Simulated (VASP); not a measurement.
## Fe: electric field gradients with PBEsol

The system is Fe.

```
CELL_PARAMETERS angstrom
2.43416 0.00000 0.00000
-1.21708 2.10804 0.00000
0.00000 0.00000 3.72668
ATOMIC_POSITIONS crystal
Fe 0.33333 0.66667 0.25000
Fe 0.66667 0.33333 0.75000
```

This cell differs from its parent crystal: zz strain of -3 %.

* Program: VASP 6.6.1
* Task: electric field gradients
* Functional: PBEsol
* Potentials or basis: VASP PAW PBE potentials, release 64 (Fe)
* Cutoff: 520 eV
* k mesh: 17 × 17 × 10
* Occupations: fermi-dirac, width 0.08 eV
* Spin: no spin polarisation
* Dipole correction: no
* Further INCAR settings: ALGO = Normal; EDIFF = 1e-08; NBANDS = 15

| Quantity | Value |
| --- | --- |
| Pressure | 9.3 GPa |
| Band gap on the k mesh | zero (band 8 reaches 8.32 eV, above the bottom of band 9 at 6.34 eV) |

Stress tensor (GPa, compression positive):
```
 3.67  0.00  0.00
 0.00  3.67  0.00
 0.00  0.00 20.59
```

Levels at points of the mesh, in eV from the Fermi level:
| k point | band 4 | band 5 | band 6 | band 7 | band 8 | band 9 | band 10 | band 11 | band 12 | band 13 |
| --- | --- | --- | --- | --- | --- | --- | --- | --- | --- | --- |
| (0.00, 0.00, 0.00) | -1.86 | -1.46 | -1.28 | -1.28 | -1.10 | -1.10 | 0.79 | 0.79 | 0.98 | 9.89 |
| (0.00, 0.00, 0.50) | -2.12 | -2.05 | -2.05 | -2.05 | -2.05 | 0.38 | 0.38 | 0.38 | 0.38 | 18.68 |

Electric field gradients, principal values (V/Å²):
```
atom  least  middle  greatest (by size)
1 Fe  8.129   8.129             -16.258
2 Fe  8.129   8.129             -16.258
```

It took 44 s on 1 thread of Intel Xeon 6975P-C (shared host), peak memory 0.17 GiB.

Caveat: the cell differs from its parent crystal (zz strain of -3 %); without QUAD_EFG the Cq values of the log hold for a quadrupole moment of 1 mb, not for the nuclei; the PAW data sets were made with another functional, which shifts forces and pressure a little; the run has no spin polarisation. Spin polarisation is off, so any magnetic state and its effect on volume and gap are missing.
